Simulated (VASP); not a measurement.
Wanted: the native input for a VASP 6.6.1 run.

```
Task                   : single point
Functional             : PBEsol
Dispersion             : D3(BJ)
Potentials or basis    : VASP PAW PBE potentials, release 64 (Fe)
Cutoff                 : 600 eV
k mesh                 : 10 × 10 × 10
Occupations            : fermi-dirac, width 0.05 eV
Spin                   : collinear spin, ferromagnetic start
Starting moments       : [2.4] μB
Dipole correction      : no
Further INCAR settings : ALGO = Normal; EDIFF = 1e-06; NBANDS = 14
```

The structure of Fe lies in POSCAR:

```
Fe
1.0
   -1.4430000000      1.4430000000      1.4430000000
    1.4430000000     -1.4430000000      1.4430000000
    1.4430000000      1.4430000000     -1.4430000000
Fe
1
Direct
    0.0000000000      0.0000000000      0.0000000000
```

These files were run (other wordings do the same):

INCAR

```
PREC = Accurate
ENCUT = 600
EDIFF = 1E-6
ISMEAR = -1
SIGMA = 0.05
LREAL = F
LASPH = T
NELM = 200
ALGO = Normal
ISIF = 2
LWAVE = F
LCHARG = F
ISPIN = 2
MAGMOM = 2.4
LORBIT = 11
LMAXMIX = 4
GGA = PS
IVDW = 12
NBANDS = 14
GGA_COMPAT = F
```

KPOINTS

```
regular mesh
0
Gamma
  10 10 10
```

Potentials or basis: VASP PAW PBE potentials, release 64 (Fe).

Launch:

```bash
$ cat potpaw_PBE.64/Fe/POTCAR > POTCAR
$ mpirun -np 1 vasp_std > vasp.out
```

It gave:

```yaml
Pressure: -23.4 GPa
Net_moment: 2.19 μB per cell
Site_moments: Fe +2.19 μB
Valence_electrons_inside_the_program's_atomic_spheres: Fe 7.16
Dispersion_energy_per_atom: -0.314 eV
```

Caveat: three body term missing; the cell stands under tension; the PAW data sets were made with another functional, which shifts forces and pressure a little.

Wall time 21 s on 1 thread of Intel(R) Xeon(R) Processor (Emerald Rapids) (shared host), peak memory 0.15 GiB.
